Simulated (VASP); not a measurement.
Write the native input for VASP 6.6.1 that does the following.

- Task: single point
- Functional: PBE
- Potentials or basis: VASP PAW PBE potentials, release 64 (Cd, Hg, Te)
- Cutoff: 520 eV
- k mesh: 6 × 6 × 2
- Occupations: gaussian, width 0.1 eV
- Spin: no spin polarisation
- Dipole correction: no
- Further INCAR settings: ALGO = Normal; EDIFF = 1e-06; NBANDS = 36

The structure of CdHg2Te3 lies in POSCAR:

```
CdHg2Te3
1.0
    3.9381619700     -2.2736988700      0.0000000000
    3.9381619700      2.2736988700      0.0000000000
    0.0000000000      0.0000000000     10.1501364500
Cd Hg Te
1 2 3
Direct
    0.3116808500      0.6883191500      0.5000000000
    0.6883191500      0.0000000000      0.8333333300
    0.0000000000      0.3116808500      0.1666666700
    0.5137171700      0.0000000000      0.3333333300
    0.4862828300      0.5137171700      0.0000000000
    0.0000000000      0.4862828300      0.6666666700
```

These files were run (other wordings do the same):

INCAR

```
PREC = Accurate ; ENCUT = 520
EDIFF = 1E-6 ; ISMEAR = 0
SIGMA = 0.1 ; LREAL = False
LASPH = True ; NELM = 60
ALGO = Normal ; ISIF = 2
LWAVE = False ; LCHARG = True
GGA = PE ; LELF = True
LVHAR = True ; NBANDS = 36
```

KPOINTS

```
regular mesh
0
Gamma
  6 6 2
```

Potentials or basis: VASP PAW PBE potentials, release 64 (Cd, Hg, Te).

Launch:

```console
$ cat potpaw_PBE.64/Cd/POTCAR potpaw_PBE.64/Hg/POTCAR potpaw_PBE.64/Te/POTCAR > POTCAR
$ mpirun -np 1 vasp_std > vasp.out
```

Results of the run:

```yaml
Pressure: 5.0 GPa
Largest_force: 0.825 eV/Å
Band_gap_on_the_k_mesh: 0.65 eV (least direct gap 0.95 eV)
```

Caveat: the cell stands under pressure; spin-orbit coupling is left out, which moves the levels of the heavy elements.

It took 2.8 min on 1 thread of Intel Xeon 8481C (shared host), peak memory 0.41 GiB.
